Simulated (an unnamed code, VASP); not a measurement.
Tc: VASP beside the unnamed code

```
Tc
1.0
     0.00000    2.10057    2.10057
     2.10057    0.00000    2.10057
     2.10057    2.10057    0.00000
Tc
1
Direct
  0.00000 0.00000 0.00000
```

Alike in both runs: task single point; functional r2SCAN; dispersion rVV10; k mesh 12 × 12 × 12; occupations fermi-dirac, width 0.05 eV; no spin polarisation.

|  | VASP | unnamed code |
| --- | --- | --- |
| version | VASP 6.6.1 | unnamed code |
| potentials or method | VASP PAW PBE potentials, release 64 (Tc_pv), cutoff 550 eV | all-electron PAW datasets made for the crystal |

|  | VASP | unnamed code | unnamed code less VASP |
| --- | --- | --- | --- |
| gap on the k mesh at the Fermi level (eV) | none | none | - |
| pressure (GPa) | -47.1 | -47.3 | -0.23 |

VASP's potentials were made for PBE, not for r2SCAN. A gap of «none» marks a metal or a gap that the smearing closes. Both programs put the cell under strong tension, so it lies far from rest at this level. The unnamed code ran all-electron here, and VASP with PAW potentials.

Run times:

- unnamed code: 9.2 s of wall time on 1 thread of an Intel Xeon Platinum 8259CL (Skylake/Cascade Lake), started by `dft run input.yaml --threads 1 --pin off --max-ram 2560MiB --backend cpu --events-out ev --progress --plain --runs-dir out`.

Each run was timed once on a shared host, so it is rough. A time includes anything else that the run computed. The unnamed code was a development build.
